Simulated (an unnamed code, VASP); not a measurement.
# ZrSi2 in VASP and in the unnamed code

```xyz
6
Lattice="1.8484 -7.3988 0.0000 1.8484 7.3988 0.0000 0.0000 0.0000 3.6856" Properties=species:S:1:pos:R:3 pbc="T T T"
Zr    1.8484   -5.8401    0.9214
Zr    1.8484    5.8401    2.7642
Si    1.8484   -0.7843    0.9214
Si    1.8484    0.7843    2.7642
Si    1.8484    3.6993    0.9214
Si    1.8484   -3.6993    2.7642
```

Alike in both runs: functional PBE; k mesh 8 × 8 × 8; occupations gaussian, width 0.1 eV; no spin polarisation.

The unnamed code relaxed the structure, and its values are those at the end. VASP's run is a single point on that final structure, the one shown.

|  | VASP | unnamed code |
| --- | --- | --- |
| version | VASP 6.6.1 | unnamed code |
| potentials or method | VASP PAW PBE potentials, release 64 (Zr_sv, Si) | scalar-relativistic, plane waves, PAW |
| plane-wave cutoff (eV) | 520 | 420 |
| valence electrons in the cell | 40 | 40 |

```csv
,VASP,unnamed code,unnamed code less VASP
gap on the k mesh at the Fermi level (eV),none,none,-
pressure (GPa),0.0,0.0,-0.02
rms of the force components (eV/Å),0.004,0.001,-0.0025
```

A gap of «none» marks a metal or a gap that the smearing closes. With one functional, cell and mesh, what is left measures potentials, basis and numerics.

Cost of the runs:

|  | VASP | unnamed code |
| --- | --- | --- |
| wall time | not given | 77 s |
| run on | 1 core | 1 thread |
| processor | AMD EPYC 7R13 (Zen 3) | Arm Neoverse V2 |
| launch command | `mpirun -np 1 vasp_std > vasp.out` | `dft run input.yaml --threads 1 --pin off --max-ram 2560MiB --backend cpu --events-out ev --progress --plain --runs-dir out` |

Each time is that of a single run on a host shared with other jobs, which can slow it. The unnamed code's time covers its whole relaxation, of 6 steps. The unnamed code was a development build.
